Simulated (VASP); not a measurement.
# ScCo (Pm-3m) in VASP: single point with LDA

Aim: the single point of ScCo with LDA.

Everything below comes from runs of VASP 6.6.1. Logs are shortened: lines on timing, memory, paths and dates and some standing lists are left out, and cuts for length are marked.

## (1) The cell of the first run

It takes space group Pm-3m (No. 221, cubic). Conventional cell: a = 3.145 Å, b = 3.145 Å, c = 3.145 Å, α = 90.00°, β = 90.00°, γ = 90.00°. Within 3.6 Å of Sc (site symmetry m-3m) lie 8 Co at 2.72 Å and 6 Sc at 3.15 Å. Co (site symmetry m-3m) has 8 Sc at 2.72 Å and 6 Co at 3.15 Å within 3.6 Å.

## (2) Single point, LDA, collinear spin, ferromagnetic start

The input, INCAR:

```
SYSTEM = ScCo
PREC = Accurate
ENCUT = 600
EDIFF = 1E-6
ISMEAR = -1
SIGMA = 0.05
LREAL = .FALSE.
LASPH = .TRUE.
NELM = 200
ALGO = Normal
ISIF = 2
LWAVE = .FALSE.
LCHARG = .TRUE.
ISPIN = 2
MAGMOM = 0 2
LORBIT = 11
LMAXMIX = 4
LELF = .TRUE.
LVHAR = .TRUE.
NBANDS = 21
GGA_COMPAT = .FALSE.
```

The input, KPOINTS:

```
Automatic mesh
0
G
  8 8 8
  0 0 0
```

The input, POSCAR:

```
ScCo
1.0
    3.1450000000      0.0000000000      0.0000000000
    0.0000000000      3.1450000000      0.0000000000
    0.0000000000      0.0000000000      3.1450000000
Sc Co
1 1
Direct
    0.5000000000      0.5000000000      0.5000000000
    0.0000000000      0.0000000000      0.0000000000
```

Potentials or basis: VASP PAW LDA potentials, release 64 (Sc_sv, Co).

The run is started by

```console
$ cat potpaw_LDA.64/Sc_sv/POTCAR potpaw_LDA.64/Co/POTCAR > POTCAR
$ mpirun -np 1 vasp_std > vasp.out
```

OUTCAR:

```text
SYSTEM = ScCo
   PREC = Accurate
   ENCUT = 600
   EDIFF = 1E-6
   ISMEAR = -1
   LREAL = .FALSE.
   LASPH = .TRUE.
   NELM = 200
   ISIF = 2
   ISPIN = 2
   LORBIT = 11

 ion  position               nearest neighbor table
   1  0.500  0.500  0.500-   2 2.72   2 2.72   2 2.72   2 2.72   2 2.72   2 2.72   2 2.72   2 2.72

   2  0.000  0.000  0.000-   1 2.72   1 2.72   1 2.72   1 2.72   1 2.72   1 2.72   1 2.72   1 2.72

  LATTYP: Found a simple cubic cell.
 ALAT       =     3.1450000000

  Lattice vectors:

 A1 = (   3.1450000000,   0.0000000000,   0.0000000000)
 A2 = (   0.0000000000,   3.1450000000,   0.0000000000)
 A3 = (   0.0000000000,   0.0000000000,   3.1450000000)

Analysis of symmetry for initial positions (statically):
=====================================================================
 Subroutine PRICEL returns:
 Original cell was already a primitive cell.

 Routine SETGRP: Setting up the symmetry group for a
 simple cubic supercell.

 Subroutine GETGRP returns: Found 48 space group operations
 (whereof 48 operations were pure point group operations)
 out of a pool of 48 trial point group operations.

The static configuration has the point symmetry O_h .

Analysis of symmetry for dynamics (positions and initial velocities):
=====================================================================
 Subroutine PRICEL returns:
 Original cell was already a primitive cell.

 Routine SETGRP: Setting up the symmetry group for a
 simple cubic supercell.

 Subroutine GETGRP returns: Found 48 space group operations
 (whereof 48 operations were pure point group operations)
 out of a pool of 48 trial point group operations.

The dynamic configuration has the point symmetry O_h .

Analysis of structural, dynamic, and magnetic symmetry:
=====================================================================
 Subroutine PRICEL returns:
 Original cell was already a primitive cell.

 Routine SETGRP: Setting up the symmetry group for a
 simple cubic supercell.

 Subroutine GETGRP returns: Found 48 space group operations
 (whereof 48 operations were pure point group operations)
 out of a pool of 48 trial point group operations.

The overall configuration has the point symmetry O_h .

 Subroutine INISYM returns: Found 48 space group operations
 (whereof 48 operations are pure point group operations),
 and found     1 'primitive' translations

----------------------------------------------------------------------------------------

                                     Primitive cell

  volume of cell :      31.1073

  direct lattice vectors                    reciprocal lattice vectors
     3.145000000  0.000000000  0.000000000     0.317965024  0.000000000  0.000000000
     0.000000000  3.145000000  0.000000000     0.000000000  0.317965024  0.000000000
     0.000000000  0.000000000  3.145000000     0.000000000  0.000000000  0.317965024

  length of vectors
     3.145000000  3.145000000  3.145000000     0.317965024  0.317965024  0.317965024

  position of ions in fractional coordinates (direct lattice)
     0.500000000  0.500000000  0.500000000
     0.000000000  0.000000000  0.000000000

  ion indices of the primitive-cell ions
   primitive index   ion index
                 1           1
                 2           2

----------------------------------------------------------------------------------------

 KPOINTS: Automatic mesh

Automatic generation of k-mesh.
 Grid dimensions read from file:
 generate k-points for:    8    8    8

 Generating k-lattice:

  Cartesian coordinates                     Fractional coordinates (reciprocal lattice)
     0.039745628  0.000000000  0.000000000     0.125000000  0.000000000  0.000000000
     0.000000000  0.039745628  0.000000000     0.000000000  0.125000000  0.000000000
     0.000000000  0.000000000  0.039745628     0.000000000  0.000000000  0.125000000

  Length of vectors
     0.039745628  0.039745628  0.039745628

  Shift w.r.t. Gamma in fractional coordinates (k-lattice)
     0.000000000  0.000000000  0.000000000

 Subroutine IBZKPT returns following result:
 ===========================================

 Found     35 irreducible k-points:

 Following reciprocal coordinates:
            Coordinates               Weight
  0.000000  0.000000  0.000000      1.000000
  0.125000  0.000000  0.000000      6.000000
  0.250000  0.000000  0.000000      6.000000
  0.375000  0.000000  0.000000      6.000000
  0.500000  0.000000  0.000000      3.000000
  0.125000  0.125000  0.000000     12.000000
[... 16 lines left out ...]
  0.375000  0.375000  0.125000     24.000000
  0.500000  0.375000  0.125000     24.000000
 [... further k-points ...]
   k-points           NKPTS =     35   k-points in BZ     NKDIM =     35   number of bands    NBANDS=     21
   number of dos      NEDOS =    301   number of ions     NIONS =      2
   total plane-waves  NPLWV =  21952
   dimension x,y,z NGX =    28 NGY =   28 NGZ =   28
   dimension x,y,z NGXF=    56 NGYF=   56 NGZF=   56
   ions per type =               1   1
   NGX,Y,Z   is equivalent  to a cutoff of  14.80, 14.80, 14.80 a.u.
   NGXF,Y,Z  is equivalent  to a cutoff of  29.60, 29.60, 29.60 a.u.
 SYSTEM =  ScCo
   PREC   = accura    normal or accurate (medium, high low for compatibility)
   ISTART =      0    job   : 0-new  1-cont  2-samecut
   ICHARG =      2    charge: 1-file 2-atom 10-const
   ISPIN  =      2    spin polarized calculation?
   LNONCOLLINEAR =      F non collinear calculations
   LSORBIT =      F    spin-orbit coupling
   LASPH  =      T    aspherical Exc in radial PAW
   ENCUT  =  600.0 eV  44.10 Ry    6.64 a.u.   6.28  6.28  6.28*2*pi/ulx,y,z
   NELM   =    200;   NELMIN=  2; NELMDL= -5     # of ELM steps
   EDIFF  = 0.1E-05   stopping-criterion for ELM
   LREAL  =      F    real-space projection
[... 7 lines left out ...]
   TEBEG  =    0.0;   TEEND  =   0.0 temperature during run
   PSTRESS=    0.0 pullay stress
   NELECT =      20.0000    total number of electrons
   NUPDOWN=      -1.0000    fix difference up-down
   EMIN   =  10.00;   EMAX   =-10.00  energy-range for DOS
   EFERMI =   0.00;   METHOD = LEGACY
   ISMEAR =    -1;   SIGMA  =   0.05  broadening in eV -4-tet -1-fermi 0-gaus
   EFERMI_NEDOS =   21; number of points for ismear=-14 and -15
   IALGO  =     38    algorithm
   IMIX   =      4    mixing-type and parameters
     AMIX     =   0.40;   BMIX     =  1.00
     AMIX_MAG =   1.60;   BMIX_MAG =  1.00
  volume/ion in A,a.u.               =      15.55       104.96
  Fermi-wavevector in a.u.,A,eV,Ry     =   1.412963  2.670113 27.163555  1.996465
  Thomas-Fermi vector in A             =   2.534658
   LORBIT       =     11    0 simple, 1 ext, 2 COOP (PROOUT), +10 PAW based schemes
   GGA     = CA    functional components
   LHFCALC =     F    Hartree Fock is set to
   AEXX    =    0.0000 exact exchange contribution
   IVDW    =     0    specifies the selected vdW correction
   LEPSILON=     F    determine dielectric tensor
   LRPA    =     F    only Hartree local field effects (RPA)
 spin polarized calculation
  energy-cutoff  :      600.00
  volume of cell :       31.11
 maximum number of plane-waves:      1064
 NGX is ok and might be reduce to    28

 number of electron      20.0000003 magnetization       0.0863883

 Free energy of the ion-electron system (eV)
  ---------------------------------------------------
  ext. energy  EPLUGINS =         0.00000000
  ---------------------------------------------------
  free energy    TOTEN  =       -15.57026721 eV

  energy without entropy =      -15.55758226  energy(sigma->0) =      -15.56392474

 E-fermi :   6.2040     XC(G=0): -11.9973

 val. band max:        6.1991230324   @ k =   0.5000   0.3750   0.3750
 cond. band min:       6.2148102298   @ k =   0.5000   0.5000   0.3750
 fundamental gap:      0.0156871974
 Fermi energy:         6.2039654289

 spin component 1

 k-point     1 :       0.0000    0.0000    0.0000
  band No.  band energies     occupation
      1     -42.0392      1.00000
      2     -20.8761      1.00000
      3     -20.8761      1.00000
      4     -20.8761      1.00000
      5      -0.2445      1.00000
      6       3.5042      1.00000
[... 13 lines left out ...]
     20      21.3405      0.00000
     21      23.4478      0.00000

 k-point     2 :       0.1250    0.0000    0.0000
  band No.  band energies     occupation
      1     -42.0339      1.00000
      2     -20.9285      1.00000
      3     -20.8722      1.00000
      4     -20.8722      1.00000
      5       0.0394      1.00000
      6       3.6134      1.00000
[... 13 lines left out ...]
     20      21.8046      0.00000
     21      24.5048      0.00000

 k-point     3 :       0.2500    0.0000    0.0000
  band No.  band energies     occupation
      1     -42.0209      1.00000
      2     -21.0530      1.00000
      3     -20.8627      1.00000
      4     -20.8627      1.00000
      5       0.8440      1.00000
      6       3.8537      1.00000
[... 13 lines left out ...]
     20      21.8796      0.00000
     21      24.9788      0.00000
[... 457 lines left out ...]
 k-point    23 :       0.3750    0.3750    0.1250
  band No.  band energies     occupation
      1     -41.9741      1.00000
      2     -21.1275      1.00000
      3     -21.1204      1.00000
      4     -20.8731      1.00000
      5       3.1004      1.00000
      6       3.8770      1.00000
[... 13 lines left out ...]
     20      21.2572      0.00000
     21      21.7194      0.00000

 k-point    24 :       0.5000    0.3750    0.1250
  band No.  band energies     occupation
      1     -41.9692      1.00000
      2     -21.1700      1.00000
      3     -21.1164      1.00000
      4     -20.8683      1.00000
      5       3.1720      1.00000
      6       3.7972      1.00000
[... 13 lines left out ...]
     20      20.6789      0.00000
     21      21.3290      0.00000

 [... further k-points ...]

 spin component 2

 k-point     1 :       0.0000    0.0000    0.0000
  band No.  band energies     occupation
      1     -42.0559      1.00000
      2     -20.8931      1.00000
      3     -20.8931      1.00000
      4     -20.8931      1.00000
      5      -0.2519      1.00000
      6       3.5825      1.00000
[... 13 lines left out ...]
     20      21.3551      0.00000
     21      23.4555      0.00000

 k-point     2 :       0.1250    0.0000    0.0000
  band No.  band energies     occupation
      1     -42.0505      1.00000
      2     -20.9455      1.00000
      3     -20.8892      1.00000
      4     -20.8892      1.00000
      5       0.0321      1.00000
      6       3.6946      1.00000
[... 13 lines left out ...]
     20      21.8150      0.00000
     21      24.5120      0.00000

 k-point     3 :       0.2500    0.0000    0.0000
  band No.  band energies     occupation
      1     -42.0376      1.00000
      2     -21.0702      1.00000
      3     -20.8797      1.00000
      4     -20.8797      1.00000
      5       0.8371      1.00000
      6       3.9282      1.00000
[... 13 lines left out ...]
     20      21.8838      0.00000
     21      24.9581      0.00000
[... 457 lines left out ...]
 k-point    23 :       0.3750    0.3750    0.1250
  band No.  band energies     occupation
      1     -41.9908      1.00000
      2     -21.1447      1.00000
      3     -21.1376      1.00000
      4     -20.8902      1.00000
      5       3.1231      1.00000
      6       3.9236      1.00000
[... 13 lines left out ...]
     20      21.2441      0.00000
     21      21.7164      0.00000

 k-point    24 :       0.5000    0.3750    0.1250
  band No.  band energies     occupation
      1     -41.9858      1.00000
      2     -21.1873      1.00000
      3     -21.1337      1.00000
      4     -20.8853      1.00000
      5       3.2045      1.00000
      6       3.8386      1.00000
[... 13 lines left out ...]
     20      20.6665      0.00000
     21      21.3216      0.00000

 [... further k-points ...]

------------------------ aborting loop because EDIFF is reached ----------------------------------------

  FORCE on cell =-STRESS in cart. coord.  units (eV):
  Direction    XX          YY          ZZ          XY          YZ          ZX
  --------------------------------------------------------------------------------------
  -------------------------------------------------------------------------------------
  Total       -2.3700594     -2.3700594     -2.3700594      0.0000000     -0.0000000      0.0000000
  in kB     -122.0696969   -122.0696969   -122.0696969      0.0000000     -0.0000000      0.0000000
  external PRESSURE =    -122.0696969 kB  Pullay stress =       0.0000000 kB

 VOLUME and BASIS-vectors are now :
 -----------------------------------------------------------------------------
  energy-cutoff  :      600.00
  volume of cell :       31.11
      direct lattice vectors                 reciprocal lattice vectors
     3.145000000  0.000000000  0.000000000     0.317965024  0.000000000  0.000000000
     0.000000000  3.145000000  0.000000000     0.000000000  0.317965024  0.000000000
     0.000000000  0.000000000  3.145000000     0.000000000  0.000000000  0.317965024

 POSITION                                       TOTAL-FORCE (eV/Angst)
 -----------------------------------------------------------------------------------
      1.57250      1.57250      1.57250         0.000000      0.000000      0.000000
      0.00000      0.00000      0.00000         0.000000      0.000000      0.000000
 -----------------------------------------------------------------------------------
    total drift:                                0.000000      0.000000      0.000000

  FREE ENERGIE OF THE ION-ELECTRON SYSTEM (eV)
  ---------------------------------------------------
  free  energy   TOTEN  =       -15.5702672136 eV

  energy  without entropy=      -15.5575822597  energy(sigma->0) =      -15.56392474

 total charge

# of ion       s       p       d       tot
------------------------------------------
    1        2.285   6.178   1.118   9.581
    2        0.483   0.319   7.388   8.190
--------------------------------------------------
tot          2.768   6.497   8.507  17.771

 magnetization (x)

# of ion       s       p       d       tot
------------------------------------------
    1       -0.002  -0.003  -0.020  -0.025
    2        0.004  -0.004   0.123   0.122
--------------------------------------------------
tot          0.002  -0.007   0.102   0.097
```

Wall time 67 s (1 thread of Intel Xeon 8481C, shared host); peak memory 0.18 GiB.

What came out:

```
Free energy                                           : -15.5703 eV
Pressure                                              : -12.2 GPa
Net moment                                            : 0.09 μB per cell
Site moments                                          : Sc -0.03; Co +0.12 μB
Valence electrons inside the program's atomic spheres : Sc 9.58; Co 8.19
```

Caveat: the cell stands under tension.
